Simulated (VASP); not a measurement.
The system is Si7B.

```
Si B
1.0
     5.27000    0.00000    0.00000
     0.00000    5.27000    0.00000
     0.00000    0.00000    5.27000
Si B
7 1
Direct
  0.76300 0.76300 0.23700
  0.76300 0.23700 0.76300
  0.23700 0.76300 0.76300
  0.23700 0.23700 0.23700
  0.00000 0.50000 0.50000
  0.50000 0.00000 0.50000
  0.50000 0.50000 0.00000
  0.00000 0.00000 0.00000
```

* Program: VASP 6.6.1
* Task: relaxation of cell and atoms
* Functional: PBE
* Potentials or basis: VASP PAW PBE potentials, release 64 (Si, B)
* Cutoff: 500 eV
* k mesh: 3 × 3 × 3
* Occupations: gaussian, width 0.2 eV
* Spin: no spin polarisation

At the start: pressure 0.7 GPa; volume 18.30 Å³/atom.

Question: How do energy, volume and symmetry change on relaxing?

Answer: Over 5 steps the energy falls by 30.0 meV/atom and the volume is 18.25 Å³/atom (-0.2 %); space group P-43m (No. 215, to 0.1 Å) before and after.

The path:
```
step  energy change (eV)  largest force (eV/Å)  pressure (GPa)  volume (Å³)
   1              0.0000                1.2827            0.75       146.36
   2             -0.2075                0.4038           -1.22       148.18
   3             -0.2223                0.0852           -1.77       148.81
   4             -0.2338                0.0992            1.00       144.42
   5             -0.2397                0.0281           -0.06       146.01
```

Final structure:
```cif
data_structure
_symmetry_space_group_name_H-M 'P 1'
_symmetry_Int_Tables_number 1
_cell_length_a 5.2657
_cell_length_b 5.2657
_cell_length_c 5.2657
_cell_angle_alpha 90.000
_cell_angle_beta 90.000
_cell_angle_gamma 90.000
_cell_volume 146.01
loop_
_atom_site_label
_atom_site_type_symbol
_atom_site_fract_x
_atom_site_fract_y
_atom_site_fract_z
_atom_site_occupancy
Si1 Si 0.77308 0.77308 0.22692 1
Si2 Si 0.77308 0.22692 0.77308 1
Si3 Si 0.22692 0.77308 0.77308 1
Si4 Si 0.22692 0.22692 0.22692 1
Si5 Si 0.00000 0.50000 0.50000 1
Si6 Si 0.50000 0.00000 0.50000 1
Si7 Si 0.50000 0.50000 0.00000 1
B1 B 0.00000 0.00000 0.00000 1
```

Caveat: the k points lie up to 0.40 Å⁻¹ apart in the final cell, too coarse for converged energies and pressures of a metal; an odd number of electrons without spin polarisation forces a metal; a magnetic or distorted state may lie lower.

Cost: the PBE cell relaxation behind this (8 atoms in its input) needed 52 s on one MPI rank of Intel Xeon 8481C. Launch command: `mpirun -np 1 vasp_std > vasp.out`. The host was shared with other jobs.
